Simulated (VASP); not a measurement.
# Pb (I4/mmm) in VASP: relaxation of cell and atoms with r2SCAN

Aim: the relaxation of cell and atoms of Pb with r2SCAN.

All numbers are computed with VASP 6.6.1; they aren't measurements. Logs are shortened: lines on timing, memory, paths and dates and some standing lists are left out, and cuts for length are marked.

### 1 The cell of the first run

The structure is tetragonal, space group I4/mmm (No. 139). The conventional cell has a = 3.100 Å, b = 3.100 Å, c = 2.932 Å, α = 90.00°, β = 90.00°, γ = 90.00°. Pb (site symmetry 4/mmm) has 14 Pb at 2.64 to 3.10 Å within 3.5 Å.

### 2 Relaxation of cell and atoms, r2SCAN

POSCAR

```
Pb
1.0
   -1.5500762875      1.5500762875      1.4661561392
    1.5500762875     -1.5500762875      1.4661561392
    1.5500762875      1.5500762875     -1.4661561392
Pb
1
Direct
    0.0000000000      0.0000000000      0.0000000000
```

INCAR.step1

```
PREC     = Accurate       # precision mode
ENCUT    = 600            # plane-wave cutoff, eV
ISMEAR   = 0              # smearing method
SIGMA    = 0.1            # smearing width, eV
LREAL    = F              # projectors in reciprocal space
LASPH    = T              # aspherical terms in the spheres
NELM     = 100            # most SCF steps
GGA      = PE             # functional
ALGO     = Normal         # electronic algorithm
EDIFF    = 1E-4           # SCF threshold, eV
LWAVE    = T              # write WAVECAR
LCHARG   = F              # write CHGCAR
```

INCAR.step2

```
PREC     = Accurate       # precision mode
ENCUT    = 600            # plane-wave cutoff, eV
EDIFF    = 1E-6           # SCF threshold, eV
ISMEAR   = 0              # smearing method
SIGMA    = 0.1            # smearing width, eV
LREAL    = F              # projectors in reciprocal space
LASPH    = T              # aspherical terms in the spheres
NELM     = 100            # most SCF steps
ALGO     = Normal         # electronic algorithm
ISIF     = 3              # what is computed and relaxed
LWAVE    = F              # write WAVECAR
LCHARG   = F              # write CHGCAR
METAGGA  = R2SCAN         # meta-GGA
LMIXTAU  = T            
IBRION   = 2              # ionic algorithm
NSW      = 80             # ionic steps
EDIFFG   = -0.05          # ionic threshold
ISTART   = 1
```

KPOINTS

```
Automatic mesh
0
Gamma
  10 10 10
```

Potentials or basis: VASP PAW PBE potentials, release 64 (Pb_d).

Started as:

```
> cat potpaw_PBE.64/Pb_d/POTCAR > POTCAR
> cp INCAR.step1 INCAR
> mpirun -np 1 vasp_std > vasp.out
> cp INCAR.step2 INCAR
> mpirun -np 1 vasp_std > vasp.out
```

OUTCAR:

```text
PREC = Accurate
   ENCUT = 600
   EDIFF = 1E-6
   ISMEAR = 0
   LREAL = F
   LASPH = T
   NELM = 100
   ISIF = 3
   METAGGA = R2SCAN
   IBRION = 2
   NSW = 80
   EDIFFG = -0.05
   ISTART = 1

 ion  position               nearest neighbor table
   1  0.000  0.000  0.000-

  LATTYP: Found a body centered tetragonal cell.
 ALAT       =     3.1001525750
 C/A-ratio  =     0.9458606335

  Lattice vectors:

 A1 = (  -1.5500762875,   1.5500762875,   1.4661561392)
 A2 = (   1.5500762875,  -1.5500762875,   1.4661561392)
 A3 = (   1.5500762875,   1.5500762875,  -1.4661561392)

Analysis of symmetry for initial positions (statically):
=====================================================================
 Subroutine PRICEL returns:
 Original cell was already a primitive cell.

 Routine SETGRP: Setting up the symmetry group for a
 body centered tetragonal supercell.

 Subroutine GETGRP returns: Found 16 space group operations
 (whereof 16 operations were pure point group operations)
 out of a pool of 16 trial point group operations.

The static configuration has the point symmetry D_4h.

Analysis of symmetry for dynamics (positions and initial velocities):
=====================================================================
 Subroutine PRICEL returns:
 Original cell was already a primitive cell.

 Routine SETGRP: Setting up the symmetry group for a
 body centered tetragonal supercell.

 Subroutine GETGRP returns: Found 16 space group operations
 (whereof 16 operations were pure point group operations)
 out of a pool of 16 trial point group operations.

The dynamic configuration has the point symmetry D_4h.

 Subroutine INISYM returns: Found 16 space group operations
 (whereof 16 operations are pure point group operations),
 and found     1 'primitive' translations

----------------------------------------------------------------------------------------

                                     Primitive cell

  volume of cell :      14.0911

  direct lattice vectors                    reciprocal lattice vectors
    -1.550076288  1.550076288  1.466156139     0.000000000  0.322564769  0.341027798
     1.550076288 -1.550076288  1.466156139     0.322564769  0.000000000  0.341027798
     1.550076288  1.550076288 -1.466156139     0.322564769  0.322564769  0.000000000

  length of vectors
     2.637249859  2.637249859  2.637249859     0.469412387  0.469412387  0.456175471

  position of ions in fractional coordinates (direct lattice)
     0.000000000  0.000000000  0.000000000

  ion indices of the primitive-cell ions
   primitive index   ion index
                 1           1

----------------------------------------------------------------------------------------

 KPOINTS: Automatic mesh

Automatic generation of k-mesh.
 Grid dimensions read from file:
 generate k-points for:   10   10   10

 Generating k-lattice:

  Cartesian coordinates                     Fractional coordinates (reciprocal lattice)
     0.000000000  0.032256477  0.034102780     0.100000000  0.000000000  0.000000000
     0.032256477  0.000000000  0.034102780     0.000000000  0.100000000  0.000000000
     0.032256477  0.032256477  0.000000000     0.000000000  0.000000000  0.100000000

  Length of vectors
     0.046941239  0.046941239  0.045617547

  Shift w.r.t. Gamma in fractional coordinates (k-lattice)
     0.000000000  0.000000000  0.000000000

 Subroutine IBZKPT returns following result:
 ===========================================

 Found    102 irreducible k-points:

 Following reciprocal coordinates:
            Coordinates               Weight
  0.000000  0.000000  0.000000      1.000000
  0.100000  0.000000 -0.000000      8.000000
  0.200000  0.000000 -0.000000      8.000000
  0.300000  0.000000 -0.000000      8.000000
  0.400000  0.000000 -0.000000      8.000000
  0.500000  0.000000 -0.000000      4.000000
[... 16 lines left out ...]
  0.300000  0.300000 -0.000000      8.000000
  0.400000  0.300000 -0.000000     16.000000
 [... further k-points ...]
   k-points           NKPTS =    102   k-points in BZ     NKDIM =    102   number of bands    NBANDS=     11
   number of dos      NEDOS =    301   number of ions     NIONS =      1
   total plane-waves  NPLWV =  13824
   dimension x,y,z NGX =    24 NGY =   24 NGZ =   24
   dimension x,y,z NGXF=    48 NGYF=   48 NGZF=   48
   ions per type =               1
   NGX,Y,Z   is equivalent  to a cutoff of  15.13, 15.13, 15.13 a.u.
   NGXF,Y,Z  is equivalent  to a cutoff of  30.26, 30.26, 30.26 a.u.
 SYSTEM =  unknown system
   PREC   = accura    normal or accurate (medium, high low for compatibility)
   ISTART =      1    job   : 0-new  1-cont  2-samecut
   ICHARG =      0    charge: 1-file 2-atom 10-const
   ISPIN  =      1    spin polarized calculation?
   LNONCOLLINEAR =      F non collinear calculations
   LSORBIT =      F    spin-orbit coupling
   LASPH  =      T    aspherical Exc in radial PAW
   ENCUT  =  600.0 eV  44.10 Ry    6.64 a.u.   5.27  5.27  5.27*2*pi/ulx,y,z
   NELM   =    100;   NELMIN=  2; NELMDL=  0     # of ELM steps
   EDIFF  = 0.1E-05   stopping-criterion for ELM
   LREAL  =      F    real-space projection
   EDIFFG = -.5E-01   stopping-criterion for IOM
   NSW    =     80    number of steps for IOM
   IBRION =      2    ionic relax: 0-MD 1-quasi-New 2-CG
   NFREE  =      1    steps in history (QN), initial steepest desc. (CG)
   ISIF   =      3    stress and relaxation
   ISYM   =      2    0-nonsym 1-usesym 2-fastsym
   POTIM  = 0.5000    time-step for ionic-motion
   TEBEG  =    0.0;   TEEND  =   0.0 temperature during run
   PSTRESS=    0.0 pullay stress
   NELECT =      14.0000    total number of electrons
   NUPDOWN=      -1.0000    fix difference up-down
   EMIN   =  10.00;   EMAX   =-10.00  energy-range for DOS
   EFERMI =   0.00;   METHOD = LEGACY
   ISMEAR =     0;   SIGMA  =   0.10  broadening in eV -4-tet -1-fermi 0-gaus
   EFERMI_NEDOS =   21; number of points for ismear=-14 and -15
   IALGO  =     38    algorithm
   IMIX   =      4    mixing-type and parameters
     AMIX     =   0.40;   BMIX     =  1.00
     AMIX_MAG =   1.60;   BMIX_MAG =  1.00
  volume/ion in A,a.u.               =      14.09        95.09
  Fermi-wavevector in a.u.,A,eV,Ry     =   1.633561  3.086983 36.307445  2.668522
  Thomas-Fermi vector in A             =   2.725346
   LORBIT       =      0    0 simple, 1 ext, 2 COOP (PROOUT), +10 PAW based schemes
   METAGGA = R2SCAN    functional components
   LHFCALC =     F    Hartree Fock is set to
   AEXX    =    0.0000 exact exchange contribution
   IVDW    =     0    specifies the selected vdW correction
   LEPSILON=     F    determine dielectric tensor
   LRPA    =     F    only Hartree local field effects (RPA)
 conjugate gradient relaxation of ions
 non-spin polarized calculation
 Gauss-broadening in eV      SIGMA  =   0.10
  energy-cutoff  :      600.00
  volume of cell :       14.09
 maximum number of plane-waves:       482
 NGX is ok and might be reduce to    24
   NGX = 11   NGY = 11   NGZ = 11

--------------------------------------- Ionic step        1  -------------------------------------------

 number of electron      14.0000001 magnetization

 Free energy of the ion-electron system (eV)
  ---------------------------------------------------
  ext. energy  EPLUGINS =         0.00000000
  ---------------------------------------------------
  free energy    TOTEN  =       -50.35316258 eV

  energy without entropy =      -50.35198050  energy(sigma->0) =      -50.35257154

 E-fermi :  20.9134     XC(G=0): -15.8190

 val. band max:       20.8648782927   @ k =   0.2000   0.2000   0.2000
 cond. band min:      20.9236135337   @ k =  -0.3000   0.4000   0.3000
 fundamental gap:      0.0587352410
 Fermi energy:        20.9133579567

 k-point     1 :       0.0000    0.0000    0.0000
  band No.  band energies     occupation
      1      -0.6990      2.00000
      2      -0.4355      2.00000
      3      -0.1427      2.00000
      4      -0.1427      2.00000
      5       1.1899      2.00000
      6       1.5413      2.00000
      7      30.9064      0.00000
      8      30.9064      0.00000
      9      32.2221      0.00000
     10      37.9966      0.00000
     11      37.9966      0.00000
[... 1100 lines left out ...]
 k-point    24 :       0.4000    0.3000   -0.0000
  band No.  band energies     occupation
      1     -16.5389      2.00000
      2     -16.5243      2.00000
      3     -16.5220      2.00000
      4     -16.5157      2.00000
      5     -16.5108      2.00000
      6      -6.8445      2.00000
      7       0.4045      2.00000
      8       1.0872      1.99999
      9       3.4961      0.00000
     10       7.8827      0.00000
     11       9.7831      0.00000

 [... further k-points ...]

[... ionic steps 4 to 12 ...]

--------------------------------------- Ionic step       13  -------------------------------------------

 number of electron      14.0000008 magnetization

------------------------ aborting loop because EDIFF is reached ----------------------------------------

  FORCE on cell =-STRESS in cart. coord.  units (eV):
  Direction    XX          YY          ZZ          XY          YZ          ZX
  --------------------------------------------------------------------------------------
  -------------------------------------------------------------------------------------
  Total        0.2011663      0.2011663      0.7969925      0.0000000      0.0000000      0.0000000
  in kB       10.7019584     10.7019584     42.3996417      0.0000000      0.0000000      0.0000000
  external PRESSURE =      21.2678529 kB  Pullay stress =       0.0000000 kB
[... 55 lines left out ...]
  energy  without entropy=      -56.2317607823  energy(sigma->0) =      -56.23331554

--------------------------------------- Ionic step       15  -------------------------------------------

 number of electron      13.9999997 magnetization

 Free energy of the ion-electron system (eV)
  ---------------------------------------------------
  ext. energy  EPLUGINS =         0.00000000
  ---------------------------------------------------
  free energy    TOTEN  =       -56.23663405 eV

  energy without entropy =      -56.23361428  energy(sigma->0) =      -56.23512416

 E-fermi :   6.9515     XC(G=0): -10.7772

 val. band max:        6.8696695557   @ k =   0.2000   0.2000   0.2000
 cond. band min:       6.9616556142   @ k =   0.4000   0.2000  -0.0000
 fundamental gap:      0.0919860585
 Fermi energy:         6.9514685649

 k-point     1 :       0.0000    0.0000    0.0000
  band No.  band energies     occupation
      1     -10.8695      2.00000
      2     -10.7384      2.00000
      3     -10.7384      2.00000
      4     -10.6917      2.00000
      5     -10.5320      2.00000
      6      -5.2033      2.00000
      7      13.7023      0.00000
      8      13.7023      0.00000
      9      15.8702      0.00000
     10      19.0001      0.00000
     11      19.0001      0.00000
[... 350 lines left out ...]
  FREE ENERGIE OF THE ION-ELECTRON SYSTEM (eV)
  ---------------------------------------------------
  free  energy   TOTEN  =       -56.2366340482 eV

  energy  without entropy=      -56.2336142753  energy(sigma->0) =      -56.23512416

 reached required accuracy - stopping structural energy minimisation
```

It took 23 min on 1 thread of Intel Xeon 8259CL, shared host; peak memory 0.17 GiB.

Results:

```yaml
Free_energy: -56.2366 eV
Relaxed_volume: 31.09 Å³/atom
Relaxed_cell: a = 3.454 Å, b = 3.454 Å, c = 3.454 Å, α = 105.00°, β = 105.00°, γ = 118.85°
Space_group_after_relaxing_to_0.1_Å: I4/mmm (No. 139)
Pressure_after_relaxing: -0.2 GPa
Band_gap_on_the_k_mesh: zero (bands 7 and 8 overlap by 8.43 eV)
```

Final structure:
```xyz
1
Lattice="-2.1031 2.1031 1.7572 2.1031 -2.1031 1.7572 2.1031 2.1031 -1.7572" Properties=species:S:1:pos:R:3 pbc="T T T"
Pb    0.0000    4.2061    0.0000
```

Caveat: the volume moved by over 15 % at a fixed basis, so the end points are rough; the PAW data sets were made with another functional, which shifts forces and pressure a little; spin-orbit coupling is left out, which moves the levels of the heavy elements.
